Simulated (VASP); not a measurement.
# Au (Fm-3m) in VASP: relaxation of cell and atoms with PBEsol

Aim: the relaxation of cell and atoms of Au with PBEsol.

Program: VASP 6.6.1. These are calculated values, not measurements. Logs are shortened: lines on timing, memory, paths and dates and some standing lists are left out, and cuts for length are marked.

## 1. The cell of the first run

It takes space group Fm-3m (No. 225, cubic). The conventional cell has a = 4.070 Å, b = 4.070 Å, c = 4.070 Å, α = 90.00°, β = 90.00°, γ = 90.00°. Au (site symmetry m-3m) has 12 Au at 2.88 Å within 3.8 Å.

## 2. Relaxation of cell and atoms, PBEsol

INCAR

```
SYSTEM = Au
PREC     = Accurate       ! precision mode
ENCUT    = 500            ! plane-wave cutoff, eV
EDIFF    = 1E-7           ! SCF threshold, eV
ISMEAR   = -1             ! smearing method
SIGMA    = 0.1            ! smearing width, eV
LREAL    = .False.        ! projectors in reciprocal space
LASPH    = .True.         ! aspherical terms in the spheres
NELM     = 120            ! most SCF steps
ALGO     = Normal         ! electronic algorithm
ISIF     = 3              ! what is computed and relaxed
LWAVE    = .False.        ! write WAVECAR
LCHARG   = .False.        ! write CHGCAR
GGA      = PS             ! functional
IBRION   = 2              ! ionic algorithm
NSW      = 50             ! ionic steps
EDIFFG   = -0.02          ! ionic threshold
GGA_COMPAT= .False.      
NELMIN   = 4
```

KPOINTS

```
regular mesh
0
Gamma
  9 9 9
  0 0 0
```

POSCAR

```
Au
1.0
    0.0000000000      2.0350000000      2.0350000000
    2.0350000000      0.0000000000      2.0350000000
    2.0350000000      2.0350000000      0.0000000000
Au
1
Direct
    0.0000000000      0.0000000000      0.0000000000
```

Potentials or basis: VASP PAW PBE potentials, release 64 (Au).

Command:

```bash
cat potpaw_PBE.64/Au/POTCAR > POTCAR
mpirun -np 1 vasp_std > vasp.out
```

OUTCAR:

```text
SYSTEM = Au
   PREC = Accurate
   ENCUT = 500
   EDIFF = 1E-7
   ISMEAR = -1
   LREAL = .False.
   LASPH = .True.
   NELM = 120
   ISIF = 3
   GGA = PS
   IBRION = 2
   NSW = 50
   EDIFFG = -0.02
   NELMIN = 4

 ion  position               nearest neighbor table
   1  0.000  0.000  0.000-

  LATTYP: Found a face centered cubic cell.
 ALAT       =     4.0700000000

  Lattice vectors:

 A1 = (   0.0000000000,   2.0350000000,   2.0350000000)
 A2 = (   2.0350000000,   0.0000000000,   2.0350000000)
 A3 = (   2.0350000000,   2.0350000000,   0.0000000000)

Analysis of symmetry for initial positions (statically):
=====================================================================
 Subroutine PRICEL returns:
 Original cell was already a primitive cell.

 Routine SETGRP: Setting up the symmetry group for a
 face centered cubic supercell.

 Subroutine GETGRP returns: Found 48 space group operations
 (whereof 48 operations were pure point group operations)
 out of a pool of 48 trial point group operations.

The static configuration has the point symmetry O_h .

Analysis of symmetry for dynamics (positions and initial velocities):
=====================================================================
 Subroutine PRICEL returns:
 Original cell was already a primitive cell.

 Routine SETGRP: Setting up the symmetry group for a
 face centered cubic supercell.

 Subroutine GETGRP returns: Found 48 space group operations
 (whereof 48 operations were pure point group operations)
 out of a pool of 48 trial point group operations.

The dynamic configuration has the point symmetry O_h .

 Subroutine INISYM returns: Found 48 space group operations
 (whereof 48 operations are pure point group operations),
 and found     1 'primitive' translations

----------------------------------------------------------------------------------------

                                     Primitive cell

  volume of cell :      16.8548

  direct lattice vectors                    reciprocal lattice vectors
     0.000000000  2.035000000  2.035000000    -0.245700246  0.245700246  0.245700246
     2.035000000  0.000000000  2.035000000     0.245700246 -0.245700246  0.245700246
     2.035000000  2.035000000  0.000000000     0.245700246  0.245700246 -0.245700246

  length of vectors
     2.877924599  2.877924599  2.877924599     0.425565309  0.425565309  0.425565309

  position of ions in fractional coordinates (direct lattice)
[... 94 lines left out ...]
   IALGO  =     38    algorithm
   IMIX   =      4    mixing-type and parameters
     AMIX     =   0.40;   BMIX     =  1.00
     AMIX_MAG =   1.60;   BMIX_MAG =  1.00
  volume/ion in A,a.u.               =      16.85       113.74
  Fermi-wavevector in a.u.,A,eV,Ry     =   1.420032  2.683470 27.436005  2.016489
  Thomas-Fermi vector in A             =   2.540990
   LORBIT       =      0    0 simple, 1 ext, 2 COOP (PROOUT), +10 PAW based schemes
   GGA     = PS    functional components
   LHFCALC =     F    Hartree Fock is set to
   AEXX    =    0.0000 exact exchange contribution
   IVDW    =     0    specifies the selected vdW correction
   LEPSILON=     F    determine dielectric tensor
   LRPA    =     F    only Hartree local field effects (RPA)
 conjugate gradient relaxation of ions
 non-spin polarized calculation
  energy-cutoff  :      500.00
  volume of cell :       16.85
 maximum number of plane-waves:       440
 NGX is ok and might be reduce to    24

--------------------------------------- Ionic step        1  -------------------------------------------

 number of electron      10.9999999 magnetization

 Free energy of the ion-electron system (eV)
  ---------------------------------------------------
  ext. energy  EPLUGINS =         0.00000000
  ---------------------------------------------------
  free energy    TOTEN  =        -3.94888387 eV

  energy without entropy =       -3.94595119  energy(sigma->0) =       -3.94741753

------------------------ aborting loop because EDIFF is reached ----------------------------------------

  FORCE on cell =-STRESS in cart. coord.  units (eV):
  Direction    XX          YY          ZZ          XY          YZ          ZX
  --------------------------------------------------------------------------------------
  -------------------------------------------------------------------------------------
  Total        0.1373222      0.1373222      0.1373222      0.0000000     -0.0000000     -0.0000000
  in kB       13.0535355     13.0535355     13.0535355      0.0000000     -0.0000000     -0.0000000
  external PRESSURE =      13.0535355 kB  Pullay stress =       0.0000000 kB
[... 57 lines left out ...]
--------------------------------------- Ionic step        3  -------------------------------------------

 number of electron      11.0000000 magnetization

 Free energy of the ion-electron system (eV)
  ---------------------------------------------------
  ext. energy  EPLUGINS =         0.00000000
  ---------------------------------------------------
  free energy    TOTEN  =        -3.94937744 eV

  energy without entropy =       -3.94652683  energy(sigma->0) =       -3.94795214

 E-fermi :   9.3064     XC(G=0): -12.9060

 val. band max:        8.9459052722   @ k =   0.4444   0.3333   0.0000
 cond. band min:       9.3608558067   @ k =   0.4444   0.4444   0.0000
 fundamental gap:      0.4149505345
 Fermi energy:         9.3063889867

 k-point     1 :       0.0000    0.0000    0.0000
  band No.  band energies     occupation
      1      -0.6192      2.00000
      2       4.6460      2.00000
      3       4.6460      2.00000
      4       4.6460      2.00000
      5       6.1849      2.00000
      6       6.1849      2.00000
      7      23.8381      0.00000
      8      27.8509      0.00000
      9      27.8509      0.00000
[... 265 lines left out ...]
 k-point    24 :       0.4444    0.4444    0.0000
  band No.  band energies     occupation
      1       2.2826      2.00000
      2       2.6143      2.00000
      3       7.3163      2.00000
      4       7.5798      2.00000
      5       7.5798      2.00000
      6       9.3609      0.73420
      7      16.2888      0.00000
      8      19.6094      0.00000
      9      19.6094      0.00000

 [... further k-points ...]

------------------------ aborting loop because EDIFF is reached ----------------------------------------

  FORCE on cell =-STRESS in cart. coord.  units (eV):
  Direction    XX          YY          ZZ          XY          YZ          ZX
  --------------------------------------------------------------------------------------
  -------------------------------------------------------------------------------------
  Total        0.0001833      0.0001833      0.0001833      0.0000000     -0.0000000      0.0000000
  in kB        0.0172996      0.0172996      0.0172996      0.0000000     -0.0000000      0.0000000
  external PRESSURE =       0.0172996 kB  Pullay stress =       0.0000000 kB
[... 16 lines left out ...]
  FREE ENERGIE OF THE ION-ELECTRON SYSTEM (eV)
  ---------------------------------------------------
  free  energy   TOTEN  =        -3.9493774360 eV

  energy  without entropy=       -3.9465268343  energy(sigma->0) =       -3.94795214

 reached required accuracy - stopping structural energy minimisation
```

OSZICAR:

```text
N       E                     dE             d eps       ncg     rms          rms(c)
DAV:   1     0.415633691224E+02    0.41563E+02   -0.56504E+03   670   0.106E+03
DAV:   2    -0.393819455194E+01   -0.45502E+02   -0.42508E+02   680   0.200E+02
DAV:   3    -0.428615181397E+01   -0.34796E+00   -0.34766E+00   760   0.186E+01
[... 21 lines left out ...]
DAV:   3    -0.394936725677E+01    0.78094E-03   -0.37006E-03   641   0.560E-01    0.236E-01
DAV:   4    -0.394937766609E+01   -0.10409E-04   -0.15117E-04   664   0.104E-01    0.146E-02
DAV:   5    -0.394937680245E+01    0.86364E-06   -0.19112E-06   642   0.153E-02    0.158E-03
DAV:   6    -0.394937742169E+01   -0.61924E-06   -0.11129E-07   686   0.271E-03    0.247E-04
DAV:   7    -0.394937743597E+01   -0.14278E-07   -0.16112E-09   315   0.378E-04
   3 F= -.39493774E+01 E0= -.39479521E+01  d E =-.493568E-03
```

Run time: 12 s. Hardware: 1 thread of Intel Xeon 8481C, shared host; peak memory 0.14 GiB.

Results:

| Property | Result |
| --- | --- |
| Free energy | -3.9494 eV |
| Relaxed volume | 16.98 Å³/atom |
| Relaxed cell | a = 2.885 Å, b = 2.885 Å, c = 2.885 Å, α = 60.00°, β = 60.00°, γ = 60.00° |
| Space group after relaxing (to 0.1 Å) | Fm-3m (No. 225) |
| Energy gained by relaxing | 0.5 meV/atom |
| Ionic steps | 3 |
| Pressure after relaxing | 0.0 GPa |
| Band gap on the k mesh | zero (an odd number of electrons rules out a gap without spin polarisation) |

Step by step:
```tsv
step	energy change (eV)	largest force (eV/Å)	pressure (GPa)	volume (Å³)
1	0.0000	0.0000	1.31	16.85
2	0.0010	0.0000	-2.13	17.19
3	-0.0005	0.0000	0.00	16.98
```

Final structure:
```xyz
1
Lattice="0.0000 2.0399 2.0399 2.0399 0.0000 2.0399 2.0399 2.0399 0.0000" Properties=species:S:1:pos:R:3 pbc="T T T"
Au    0.0000    0.0000    0.0000
```

Caveat: the PAW data sets were made with another functional, which shifts forces and pressure a little; spin-orbit coupling is left out, which moves the levels of the heavy elements. Zero-point motion and thermal expansion aren't in these numbers.

The gap in the log of VASP goes by the Fermi energy; the results here count the filled bands.